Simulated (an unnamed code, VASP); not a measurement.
## LiH: VASP beside the unnamed code

File INCAR:

```
PREC     = Accurate       # precision mode
ENCUT    = 600            # plane-wave cutoff, eV
EDIFF    = 1E-7           # SCF threshold, eV
ISMEAR   = 0              # smearing method
SIGMA    = 0.1            # smearing width, eV
LREAL    = False          # projectors in reciprocal space
LASPH    = True           # aspherical terms in the spheres
NELM     = 60             # most SCF steps
ALGO     = Normal         # electronic algorithm
ISIF     = 3              # what is computed and relaxed
LWAVE    = False          # write WAVECAR
LCHARG   = False          # write CHGCAR
GGA      = PE             # functional
IBRION   = 2              # ionic algorithm
NSW      = 90             # ionic steps
EDIFFG   = -0.04          # ionic threshold
```

The input KPOINTS:

```
Automatic mesh
0
Gamma
  8 8 8
```

Contents of POSCAR:

```
LiH
1.0
    0.0000000000      2.1099375800      2.1099375800
    2.1099375800      0.0000000000      2.1099375800
    2.1099375800      2.1099375800      0.0000000000
Li H
1 1
Direct
    0.2500000000      0.2500000000      0.2500000000
    0.5000000000      0.5000000000      0.5000000000
```

Input for the unnamed code:

```yaml
crystal:
  lattice:
    - [0.0, 2.10993758, 2.10993758]
    - [2.10993758, 0.0, 2.10993758]
    - [2.10993758, 2.10993758, 0.0]
  atoms:
    - { symbol: Li, position: [0.25, 0.25, 0.25] }
    - { symbol: H, position: [0.5, 0.5, 0.5] }
basis:
  ecutwfc: 420
kpoints:
  mp_grid: { grid: [8, 8, 8] }
hamiltonian:
  xc: pbe
scf:
  occupations: { method: gaussian, width: 0.1 }
  lower_state_search: "off"
output:
  forces: true
  stress: true
  eigenvalues: true
relax:
  adjacent_minimum: "off"
  f_tol: 0.04
  max_steps: 70
  cell: { stress_tol: 0.4 }
```

Alike in both runs: task relaxation of cell and atoms; functional PBE; k mesh 8 × 8 × 8; occupations gaussian, width 0.1 eV; no spin polarisation.

|  | VASP | unnamed code |
| --- | --- | --- |
| version | VASP 6.6.1 | unnamed code |
| potentials or method | VASP PAW PBE potentials, release 64 (Li_sv, H) | scalar-relativistic, plane waves, PAW |
| plane-wave cutoff (eV) | 600 | 420 |
| valence electrons in the cell | 4 | 4 |

VASP gave:

| Property | Result |
| --- | --- |
| gap on the k mesh at the Fermi level, each at its own relaxed structure (eV) | 4.21 |
| relaxed volume (Å³/atom) | 9.80 |
| relaxed length of the cell vector where the two differ most in proportion (Å) | 3.026 |

Problem. Which values does the unnamed code return?

Solution. gap on the k mesh at the Fermi level, each at its own relaxed structure (eV): 4.20; relaxed volume (Å³/atom): 9.83; relaxed length of the cell vector where the two differ most in proportion (Å): 3.030.

Noted on VASP's run: the cutoff is under 1.25 times that of the potentials, so the pressure is a little rough.

Cost of the runs:

|  | VASP | unnamed code |
| --- | --- | --- |
| wall time | not given | 7.1 s |
| run on | 1 core | 1 thread |
| processor | Intel Xeon Platinum 8375C (Ice Lake) | Intel Xeon at 2.5 GHz (Skylake/Cascade Lake) |
| launch command | `mpirun -np 1 vasp_std > vasp.out` | `dft run input.yaml --threads 1 --pin off --max-ram 2560MiB --backend cpu --events-out ev --progress --plain --runs-dir out` |

Each run was timed once on a host shared with other jobs, which can slow it. The unnamed code's time covers its whole relaxation, of 4 steps. The unnamed code was a development build. These times show the scale of the cost.
